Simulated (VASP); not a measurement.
# TiAl (P-6m2) in VASP: further runs

TiAl is run at these levels: LDA; tasks: single point.

Everything below comes from runs of VASP 6.6.1. Logs are shortened: lines on timing, memory, paths and dates and some standing lists are left out, and cuts for length are marked.

**1. The cell of the first run**

It takes space group P-6m2 (No. 187, hexagonal). Conventional cell: a = 2.735 Å, b = 2.735 Å, c = 4.464 Å, α = 90.00°, β = 90.00°, γ = 120.00°. Ti (site symmetry -6m2) has 6 Al at 2.73 Å and 6 Ti at 2.73 Å within 3.6 Å. Within 3.6 Å of Al (site symmetry -6m2) lie 6 Ti at 2.73 Å and 6 Al at 2.73 Å.

**2. Single point, LDA (14.46 Å³/atom)**

INCAR

```
SYSTEM = TiAl
  ALGO = Normal
  EDIFF = 1E-7
  ENCUT = 520
  GGA = CA
  ISIF = 2
  ISMEAR = 0
  LASPH = .TRUE.
  LCHARG = .FALSE.
  LREAL = .FALSE.
  LWAVE = .FALSE.
  NBANDS = 14
  NELM = 80
  PREC = Accurate
  SIGMA = 0.15
```

KPOINTS

```
k-points
0
G
  21 21 12
  0 0 0
```

POSCAR

```
TiAl
1.0
    2.7349265319      0.0000000000      0.0000000000
   -1.3674632659      2.3685158541      0.0000000000
    0.0000000000      0.0000000000      4.4642272374
Ti Al
1 1
Direct
    0.0000000000      0.0000000000      0.0000000000
    0.3333333333      0.6666666667      0.5000000000
```

Potentials or basis: VASP PAW LDA potentials, release 64 (Ti_sv, Al).

Started as:

```bash
$ cat potpaw_LDA.64/Ti_sv/POTCAR potpaw_LDA.64/Al/POTCAR > POTCAR
$ mpirun -np 1 vasp_std > vasp.out
```

OUTCAR:

```text
SYSTEM = TiAl
   EDIFF = 1E-7
   ENCUT = 520
   GGA = CA
   ISIF = 2
   ISMEAR = 0
   LASPH = .TRUE.
   LREAL = .FALSE.
   NELM = 80
   PREC = Accurate

 ion  position               nearest neighbor table
   1  0.000  0.000  0.000-   2 2.73   2 2.73   2 2.73   2 2.73   2 2.73   2 2.73
   2  0.333  0.667  0.500-   1 2.73   1 2.73   1 2.73   1 2.73   1 2.73   1 2.73

  LATTYP: Found a hexagonal cell.
 ALAT       =     2.7349265319
 C/A-ratio  =     1.6323024349

  Lattice vectors:

 A1 = (   2.7349265319,   0.0000000000,   0.0000000000)
 A2 = (  -1.3674632659,   2.3685158541,   0.0000000000)
 A3 = (   0.0000000000,   0.0000000000,   4.4642272374)

Analysis of symmetry for initial positions (statically):
=====================================================================
 Subroutine PRICEL returns:
 Original cell was already a primitive cell.

 Routine SETGRP: Setting up the symmetry group for a
 hexagonal supercell.

 Subroutine GETGRP returns: Found 12 space group operations
 (whereof 12 operations were pure point group operations)
 out of a pool of 24 trial point group operations.

The static configuration has the point symmetry D_3h.

Analysis of symmetry for dynamics (positions and initial velocities):
=====================================================================
 Subroutine PRICEL returns:
 Original cell was already a primitive cell.

 Routine SETGRP: Setting up the symmetry group for a
 hexagonal supercell.

 Subroutine GETGRP returns: Found 12 space group operations
 (whereof 12 operations were pure point group operations)
 out of a pool of 24 trial point group operations.

The dynamic configuration has the point symmetry D_3h.

 Subroutine INISYM returns: Found 12 space group operations
 (whereof 12 operations are pure point group operations),
 and found     1 'primitive' translations

----------------------------------------------------------------------------------------

                                     Primitive cell

  volume of cell :      28.9180

  direct lattice vectors                    reciprocal lattice vectors
     2.734926532  0.000000000  0.000000000     0.365640535  0.211102661  0.000000000
    -1.367463266  2.368515854  0.000000000     0.000000000  0.422205322  0.000000000
     0.000000000  0.000000000  4.464227237     0.000000000  0.000000000  0.224002934

  length of vectors
     2.734926532  2.734926532  4.464227237     0.422205322  0.422205322  0.224002934

  position of ions in fractional coordinates (direct lattice)
     0.000000000  0.000000000  0.000000000
     0.333333333  0.666666667  0.500000000

  ion indices of the primitive-cell ions
   primitive index   ion index
                 1           1
                 2           2

----------------------------------------------------------------------------------------

 KPOINTS: k-points

Automatic generation of k-mesh.
 Grid dimensions read from file:
 generate k-points for:   21   21   12

 Generating k-lattice:

  Cartesian coordinates                     Fractional coordinates (reciprocal lattice)
     0.017411454  0.010052508  0.000000000     0.047619048  0.000000000  0.000000000
     0.000000000  0.020105015  0.000000000     0.000000000  0.047619048  0.000000000
     0.000000000  0.000000000  0.018666911     0.000000000  0.000000000  0.083333333

  Length of vectors
     0.020105015  0.020105015  0.018666911

  Shift w.r.t. Gamma in fractional coordinates (k-lattice)
     0.000000000  0.000000000  0.000000000

 Subroutine IBZKPT returns following result:
 ===========================================

 Found    336 irreducible k-points:

 Following reciprocal coordinates:
            Coordinates               Weight
  0.000000  0.000000  0.000000      1.000000
  0.047619 -0.000000  0.000000      6.000000
  0.095238  0.000000  0.000000      6.000000
  0.142857  0.000000  0.000000      6.000000
  0.190476  0.000000  0.000000      6.000000
  0.238095  0.000000  0.000000      6.000000
[... 16 lines left out ...]
  0.142857  0.095238  0.000000     12.000000
  0.190476  0.095238  0.000000     12.000000
 [... further k-points ...]
   k-points           NKPTS =    336   k-points in BZ     NKDIM =    336   number of bands    NBANDS=     14
   number of dos      NEDOS =    301   number of ions     NIONS =      2
   total plane-waves  NPLWV =  14400
   dimension x,y,z NGX =    20 NGY =   20 NGZ =   36
   dimension x,y,z NGXF=    40 NGYF=   40 NGZF=   72
   ions per type =               1   1
   NGX,Y,Z   is equivalent  to a cutoff of  12.16, 12.16, 13.41 a.u.
   NGXF,Y,Z  is equivalent  to a cutoff of  24.31, 24.31, 26.81 a.u.
 SYSTEM =  TiAl
   PREC   = accura    normal or accurate (medium, high low for compatibility)
   ISTART =      0    job   : 0-new  1-cont  2-samecut
   ICHARG =      2    charge: 1-file 2-atom 10-const
   ISPIN  =      1    spin polarized calculation?
   LNONCOLLINEAR =      F non collinear calculations
   LSORBIT =      F    spin-orbit coupling
   LASPH  =      T    aspherical Exc in radial PAW
   ENCUT  =  520.0 eV  38.22 Ry    6.18 a.u.   5.09  5.09  8.30*2*pi/ulx,y,z
   NELM   =     80;   NELMIN=  2; NELMDL= -5     # of ELM steps
   EDIFF  = 0.1E-06   stopping-criterion for ELM
   LREAL  =      F    real-space projection
   EDIFFG = 0.1E-05   stopping-criterion for IOM
   NSW    =      0    number of steps for IOM
   IBRION =     -1    ionic relax: 0-MD 1-quasi-New 2-CG
   NFREE  =      0    steps in history (QN), initial steepest desc. (CG)
   ISIF   =      2    stress and relaxation
   ISYM   =      2    0-nonsym 1-usesym 2-fastsym
   POTIM  = 0.5000    time-step for ionic-motion
   TEBEG  =    0.0;   TEEND  =   0.0 temperature during run
   PSTRESS=    0.0 pullay stress
   NELECT =      15.0000    total number of electrons
   NUPDOWN=      -1.0000    fix difference up-down
   EMIN   =  10.00;   EMAX   =-10.00  energy-range for DOS
   EFERMI =   0.00;   METHOD = LEGACY
   ISMEAR =     0;   SIGMA  =   0.15  broadening in eV -4-tet -1-fermi 0-gaus
   EFERMI_NEDOS =   21; number of points for ismear=-14 and -15
   IALGO  =     38    algorithm
   IMIX   =      4    mixing-type and parameters
     AMIX     =   0.40;   BMIX     =  1.00
     AMIX_MAG =   1.60;   BMIX_MAG =  1.00
  volume/ion in A,a.u.               =      14.46        97.57
  Fermi-wavevector in a.u.,A,eV,Ry     =   1.315374  2.485696 23.540910  1.730208
  Thomas-Fermi vector in A             =   2.445561
   LORBIT       =      0    0 simple, 1 ext, 2 COOP (PROOUT), +10 PAW based schemes
   GGA     = CA    functional components
   LHFCALC =     F    Hartree Fock is set to
   AEXX    =    0.0000 exact exchange contribution
   IVDW    =     0    specifies the selected vdW correction
   LEPSILON=     F    determine dielectric tensor
   LRPA    =     F    only Hartree local field effects (RPA)
 non-spin polarized calculation
 Gauss-broadening in eV      SIGMA  =   0.15
  energy-cutoff  :      520.00
  volume of cell :       28.92
 maximum number of plane-waves:       791
   NGX = 11   NGY = 11   NGZ = 17

 number of electron      14.9999998 magnetization

 Free energy of the ion-electron system (eV)
  ---------------------------------------------------
  ext. energy  EPLUGINS =         0.00000000
  ---------------------------------------------------
  free energy    TOTEN  =       -13.17596740 eV

  energy without entropy =      -13.14915770  energy(sigma->0) =      -13.16256255

 E-fermi :   9.1915     XC(G=0): -11.7723

 val. band max:        9.1887491332   @ k =   0.3810   0.0476   0.4167
 cond. band min:       9.1923667668   @ k =   0.1905   0.0476   0.5000
 fundamental gap:      0.0036176336
 Fermi energy:         9.1914626735

 k-point     1 :       0.0000    0.0000    0.0000
  band No.  band energies     occupation
      1     -46.3560      2.00000
      2     -23.0923      2.00000
      3     -22.4711      2.00000
      4     -22.4711      2.00000
      5      -0.4196      2.00000
      6       6.7253      2.00000
      7       7.3562      2.00000
      8      10.5858      0.00000
      9      10.5858      0.00000
     10      12.3818      0.00000
     11      12.3818      0.00000
     12      13.7689      0.00000
     13      23.0206      0.00000
     14      23.0206      0.00000

 k-point     2 :       0.0476   -0.0000    0.0000
  band No.  band energies     occupation
      1     -46.3521      2.00000
      2     -23.0888      2.00000
      3     -22.4926      2.00000
      4     -22.4758      2.00000
      5      -0.3573      2.00000
      6       6.7966      2.00000
      7       7.3551      2.00000
      8      10.5180      0.00000
      9      10.6418      0.00000
     10      12.3616      0.00000
     11      12.3957      0.00000
     12      13.7857      0.00000
     13      22.0406      0.00000
     14      22.5146      0.00000

 k-point     3 :       0.0952    0.0000    0.0000
  band No.  band energies     occupation
      1     -46.3410      2.00000
      2     -23.0783      2.00000
      3     -22.5549      2.00000
      4     -22.4895      2.00000
      5      -0.1713      2.00000
      6       7.0031      2.00000
      7       7.3518      2.00000
      8      10.3296      0.00000
      9      10.8073      0.00000
     10      12.3035      0.00000
     11      12.4390      0.00000
     12      13.8330      0.00000
     13      20.3970      0.00000
     14      21.7243      0.00000

 k-point     4 :       0.1429    0.0000    0.0000
  band No.  band energies     occupation
      1     -46.3235      2.00000
      2     -23.0620      2.00000
      3     -22.6518      2.00000
      4     -22.5110      2.00000
      5       0.1356      2.00000
      6       7.3188      2.00000
      7       7.3457      2.00000
      8      10.0618      0.00000
      9      11.0752      0.00000
     10      12.2136      0.00000
     11      12.5154      0.00000
     12      13.9012      0.00000
     13      18.7283      0.00000
     14      20.9666      0.00000

 k-point     5 :       0.1905    0.0000    0.0000
  band No.  band energies     occupation
      1     -46.3011      2.00000
      2     -23.0411      2.00000
      3     -22.7738      2.00000
      4     -22.5382      2.00000
      5       0.5589      2.00000
      6       7.3366      2.00000
      7       7.6857      2.00000
      8       9.7776      0.00000
      9      11.4328      0.00000
     10      12.1015      0.00000
     11      12.6292      0.00000
[... 276 lines left out ...]
 k-point    22 :       0.0952    0.0952    0.0000
  band No.  band energies     occupation
      1     -46.3135      2.00000
      2     -23.0527      2.00000
      3     -22.7004      2.00000
      4     -22.5289      2.00000
      5       0.3181      2.00000
      6       7.3447      2.00000
      7       7.5037      2.00000
      8       9.8919      0.00000
      9      11.2522      0.00000
     10      12.1145      0.00000
     11      12.6093      0.00000
     12      13.9399      0.00000
     13      18.4657      0.00000
     14      19.3771      0.00000

 k-point    23 :       0.1429    0.0952    0.0000
  band No.  band energies     occupation
      1     -46.2921      2.00000
      2     -23.0327      2.00000
      3     -22.8102      2.00000
      4     -22.5614      2.00000
      5       0.7389      2.00000
      6       7.3419      2.00000
      7       7.8712      2.00000
      8       9.5969      0.00013
      9      11.6124      0.00000
     10      11.9520      0.00000
     11      12.7760      0.00000
     12      14.0080      0.00000
     13      17.1489      0.00000
     14      18.5202      0.00000

 k-point    24 :       0.1905    0.0952    0.0000
  band No.  band energies     occupation
      1     -46.2678      2.00000
      2     -23.0102      2.00000
      3     -22.9320      2.00000
      4     -22.5982      2.00000
      5       1.2704      2.00000
      6       7.3423      2.00000
      7       8.1960      2.00000
      8       9.3548      0.12346
      9      11.7627      0.00000
     10      12.0053      0.00000
     11      12.9943      0.00000
     12      14.0407      0.00000
     13      15.9234      0.00000
     14      17.8961      0.00000

 [... further k-points ...]
[... 5 lines left out ...]
  --------------------------------------------------------------------------------------
  -------------------------------------------------------------------------------------
  Total        1.9559742      1.9559742      2.3526792      0.0000000      0.0000000      0.0000000
  in kB      108.3690964    108.3690964    130.3481986      0.0000000      0.0000000      0.0000000
  external PRESSURE =     115.6954638 kB  Pullay stress =       0.0000000 kB

 VOLUME and BASIS-vectors are now :
 -----------------------------------------------------------------------------
  energy-cutoff  :      520.00
  volume of cell :       28.92
      direct lattice vectors                 reciprocal lattice vectors
     2.734926532  0.000000000  0.000000000     0.365640535  0.211102661  0.000000000
    -1.367463266  2.368515854  0.000000000     0.000000000  0.422205322  0.000000000
     0.000000000  0.000000000  4.464227237     0.000000000  0.000000000  0.224002934

 POSITION                                       TOTAL-FORCE (eV/Angst)
 -----------------------------------------------------------------------------------
      0.00000      0.00000      0.00000         0.000000     -0.000000      0.000000
     -0.00000      1.57901      2.23211        -0.000000      0.000000      0.000000
 -----------------------------------------------------------------------------------
    total drift:                                0.000000     -0.000000      0.000000

  FREE ENERGIE OF THE ION-ELECTRON SYSTEM (eV)
  ---------------------------------------------------
  free  energy   TOTEN  =       -13.1759674036 eV

  energy  without entropy=      -13.1491576989  energy(sigma->0) =      -13.16256255
```

Wall time 45 s (1 thread of Intel Xeon 6975P-C (Granite Rapids), shared host); peak memory 0.24 GiB.

What came out:

* Free energy: -13.1760 eV
* Pressure: 11.6 GPa
* Band gap on the k mesh: zero (an odd number of electrons rules out a gap without spin polarisation)

Stress tensor (GPa, compression positive):
```
10.84  0.00  0.00
 0.00 10.84  0.00
 0.00  0.00 13.03
```

Levels at points of the mesh, in eV from the Fermi level:
```tsv
k point	band 4	band 5	band 6	band 7	band 8	band 9	band 10	band 11
(0.00, 0.00, 0.00)	-31.66	-9.61	-2.47	-1.84	1.39	1.39	3.19	3.19
(0.00, 0.00, 0.50)	-31.66	-8.57	-5.54	-0.60	1.41	1.41	3.10	3.10
```

Caveat: the cell stands under pressure.

**3. Single point, LDA, collinear spin (13.83 Å³/atom)**

This run uses another cell than the first one, of 13.83 Å³/atom.

INCAR

```
ALGO = Normal
EDIFF = 1E-7
ENCUT = 520
ISIF = 2
ISMEAR = 0
ISPIN = 2
LASPH = True
LCHARG = False
LMAXMIX = 4
LORBIT = 11
LREAL = False
LWAVE = False
MAGMOM = 0.5 0
NBANDS = 18
NELM = 150
NUPDOWN = 0.5
PREC = Accurate
SIGMA = 0.15
```

KPOINTS

```
k-points
0
Gamma
  21 21 12
```

POSCAR

```
TiAl
1.0
    2.6946785905      0.0000000000      0.0000000000
   -1.3473392953      2.3336601144      0.0000000000
    0.0000000000      0.0000000000      4.3985304247
Ti Al
1 1
Direct
    0.0000000000      0.0000000000      0.0000000000
    0.3333333333      0.6666666667      0.5000000000
```

Potentials or basis: VASP PAW LDA potentials, release 64 (Ti_sv, Al).

Started as:

```bash
$ cat potpaw_LDA.64/Ti_sv/POTCAR potpaw_LDA.64/Al/POTCAR > POTCAR
$ mpirun -np 1 vasp_std > vasp.out
```

Wall time 2 min (1 thread of Intel Xeon 6975P-C (Granite Rapids), shared host); peak memory 0.33 GiB.

The run converged. Its results:

| Item | Value |
| --- | --- |
| Free energy | -13.0291 eV |
| Pressure | 19.5 GPa |
| Net moment | 0.50 μB per cell |
| Site moments | Ti +0.29; Al +0.02 μB |
| Valence electrons inside the program's atomic spheres | Ti 10.54; Al 0.91 |

Stress tensor (GPa, compression positive):
```
18.84  0.00  0.00
 0.00 18.84  0.00
 0.00  0.00 20.93
```

Caveat: the cell stands under pressure; the total moment is fixed, so each spin has its own Fermi level and the state may be an excited one.
